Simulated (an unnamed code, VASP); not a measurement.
**ZrC3: VASP beside the unnamed code**

File INCAR:

```
PREC = Accurate ; ENCUT = 600
EDIFF = 1E-7 ; ISMEAR = 0
SIGMA = 0.1 ; LREAL = False
LASPH = True ; NELM = 120
ALGO = Normal ; ISIF = 3
LWAVE = False ; LCHARG = False
GGA = PE ; IBRION = 2
NSW = 90 ; EDIFFG = -0.04
GGA_COMPAT = False ; NELMIN = 4
```

The input KPOINTS:

```
regular mesh
0
Gamma
  6 6 4
```

File POSCAR:

```
ZrC3
1.0
    3.5465272883      0.0000000000      0.0000000000
   -1.7732636441      3.0713827269      0.0000000000
    0.0000000000      0.0000000000      3.7429915258
Zr C
1 3
Direct
    0.0000000000      0.0000000000      0.0000000000
    0.0000000000      0.0000000000      0.5000000000
    0.3333333333      0.6666666667      0.0000000000
    0.6666666667      0.3333333333      0.0000000000
```

Input for the unnamed code:

```yaml
crystal:
  lattice:
    - [3.5465272883, 0.0, 0.0]
    - [-1.7732636441, 3.0713827269, 0.0]
    - [0.0, 0.0, 3.7429915258]
  atoms:
    - { symbol: Zr, position: [0.0, 0.0, 0.0] }
    - { symbol: C, position: [0.0, 0.0, 0.5] }
    - { symbol: C, position: [0.3333333333, 0.6666666667, 0.0] }
    - { symbol: C, position: [0.6666666667, 0.3333333333, 0.0] }
basis:
  ecutwfc: 420
kpoints:
  mp_grid: { grid: [6, 6, 4] }
hamiltonian:
  xc: pbe
scf:
  occupations: { method: gaussian, width: 0.1 }
  lower_state_search: "off"
output:
  forces: true
  stress: true
  eigenvalues: true
relax:
  adjacent_minimum: "off"
  f_tol: 0.04
  max_steps: 70
  cell: { stress_tol: 0.4 }
```

Alike in both runs: task relaxation of cell and atoms; functional PBE; k mesh 6 × 6 × 4; occupations gaussian, width 0.1 eV; no spin polarisation.

|  | VASP | unnamed code |
| --- | --- | --- |
| version | VASP 6.6.1 | unnamed code |
| potentials or method | VASP PAW PBE potentials, release 64 (Zr_sv, C), cutoff 600 eV | scalar-relativistic, plane waves, PAW |
| valence electrons in the cell | 24 | 24 |

The unnamed code gave:

| Item | Value |
| --- | --- |
| gap on the k mesh at the Fermi level, each at its own relaxed structure (eV) | none |
| relaxed volume (Å³/atom) | 15.32 |
| relaxed cell length with the largest relative difference (Å) | 4.017 |

**Question.** Which values does VASP return?

**Answer.** gap on the k mesh at the Fermi level, each at its own relaxed structure (eV): none; relaxed volume (Å³/atom): 15.35; relaxed cell length with the largest relative difference (Å): 4.019.

A gap of «none» marks a metal or a gap that the smearing closes.

The k mesh is coarse, so the values compare programs but aren't converged. Noted on VASP's run: the volume moved by over 15 %.

Time and hardware:

- unnamed code: 6.3 s of wall time on 1 thread of an Intel Xeon 6975P-C (Granite Rapids), started by `dft run input.yaml --threads 1 --pin off --max-ram 2560MiB --backend cpu --events-out ev --progress --plain --runs-dir out`.

Each run was timed once on a host shared with other jobs, which can slow it. The unnamed code's time covers its whole relaxation, of 9 steps. The unnamed code was a development build. These times show the scale of the cost.
